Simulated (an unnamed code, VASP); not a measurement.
## Two plane-wave programs on SiNi3Mo2

```
Si Ni Mo
1.0
     3.34772   -3.91108    0.00000
     3.34772    3.91108    0.00000
     0.00000    0.00000    3.30393
Si Ni Mo
1 3 2
Cartesian
  3.3477 0.0000 1.6520
  1.6890 0.0000 0.0000
  5.0064 0.0000 0.0000
  0.0000 0.0000 1.6520
  3.3477 1.9225 0.0000
  3.3477 -1.9225 0.0000
```

Alike in both runs: task relaxation of cell and atoms; functional PBE; k mesh 4 × 4 × 6; occupations gaussian, width 0.1 eV; no spin polarisation.

```csv
,VASP,unnamed code
version,VASP 6.6.1,unnamed code
potentials or method,"VASP PAW PBE potentials, release 64 (Si, Ni, Mo_sv)","scalar-relativistic, plane waves, PAW"
plane-wave cutoff (eV),600,420
valence electrons in the cell,62,86
```

|  | VASP | unnamed code | unnamed code less VASP |
| --- | --- | --- | --- |
| gap on the k mesh at the Fermi level, each at its own relaxed structure (eV) | none | none | - |
| relaxed volume (Å³/atom) | 14.46 | 14.47 | +0.012 |
| relaxed length of the cell vector where the two differ most in proportion (Å) | 3.344 | 3.350 | +0.0054 |

A gap of «none» marks a metal or a gap that the smearing closes. VASP's potentials hold 62 valence electrons a cell and the unnamed code's 86, so a difference there can come from the potentials and not from the codes.

Time and hardware:

- unnamed code: 10 s of wall time on 4 threads of an Intel Xeon 6975P-C (Granite Rapids), started by `dft run input.yaml --threads 4 --pin off --max-ram 8192MiB --backend cpu --events-out ev --progress --plain --runs-dir out`.

Each run was timed once on a host shared with other jobs, which can slow it. The unnamed code's time covers its whole relaxation, of 6 steps. The unnamed code was a development build.
